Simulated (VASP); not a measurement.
Runs of VASP 6.6.1 on I. The structure is cubic, space group Pm-3m (No. 221). Conventional cell: a = 3.464 Å, b = 3.464 Å, c = 3.464 Å, α = 90.00°, β = 90.00°, γ = 90.00°. I (site symmetry m-3m) has 6 I at 3.46 Å within 4.6 Å. 

| k mesh | gap on the mesh (eV) | pressure (GPa) |
| --- | --- | --- |
| 4 × 4 × 4 | none | -1.0 |
| 6 × 6 × 6 | none | -0.4 |
| 18 × 18 × 18 | none | -0.1 |
| 10 × 10 × 10 | none | (a) |

Alike in all rows: task single point; level PBE; potentials or basis VASP PAW PBE potentials, release 64 (I); no spin polarisation; cell as given; cutoff (eV) 520; smearing fermi-dirac 0.05 eV.

Task: Estimate the missing entries.

Result: (a) 0.0.

Caveats: some runs use coarse meshes; spin-orbit coupling is left out, which moves the levels of the heavy elements; an odd number of electrons without spin polarisation forces a metal; a magnetic or distorted state may lie lower.

A k mesh can miss the band edges, and the runs leave out spin-orbit coupling on I.

A gap of «none» marks levels without a gap at the run's occupations.

Cost: 4 timed runs behind this (PBE single point) took 2.8 to 30 s of wall time each, on one MPI rank of Intel Xeon 6975P-C (Granite Rapids). Launch command: `mpirun -np 1 vasp_std > vasp.out`. The hosts were shared with other jobs, which can slow a run.
